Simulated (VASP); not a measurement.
The system is GaP.

```
CELL_PARAMETERS angstrom
0.00000 2.72581 2.72581
2.72581 0.00000 2.72581
2.72581 2.72581 0.00000
ATOMIC_POSITIONS crystal
Ga 0.00000 0.00000 0.00000
P 0.75000 0.75000 0.75000
```

| Property | Result |
| --- | --- |
| Program | VASP 6.6.1 |
| Task | relaxation of cell and atoms |
| Functional | LDA |
| Potentials or basis | VASP PAW LDA potentials, release 64 (Ga_d, P) |
| Cutoff | 500 eV |
| k mesh | 8 × 8 × 8 |
| Occupations | gaussian, width 0.02 eV |
| Spin | no spin polarisation |

At the start: pressure -2.7 GPa; volume 20.25 Å³/atom.

Question: How do energy, volume and symmetry change on relaxing?

Answer: Over 3 steps the energy falls by 5.6 meV/atom and the volume is 19.61 Å³/atom (-3.2 %); space group F-43m (No. 216, to 0.1 Å) before and after.

Step by step:
```csv
step,energy change (eV),largest force (eV/Å),pressure (GPa),volume (Å³)
1,0.0000,0.0000,-2.69,40.51
2,-0.0077,0.0000,1.64,38.54
3,-0.0111,0.0000,-0.01,39.22
```

Final structure:
```
Ga P
1.0
     0.00000    2.69676    2.69676
     2.69676    0.00000    2.69676
     2.69676    2.69676    0.00000
Ga P
1 1
Direct
  0.00000 0.00000 0.00000
  0.75000 0.75000 0.75000
```

Run time: the LDA cell relaxation behind this (2 atoms in its input) took 45 s of wall time on one MPI rank of Intel Xeon 8481C. Command: `mpirun -np 1 vasp_std > vasp.out`. The host was shared with other jobs.
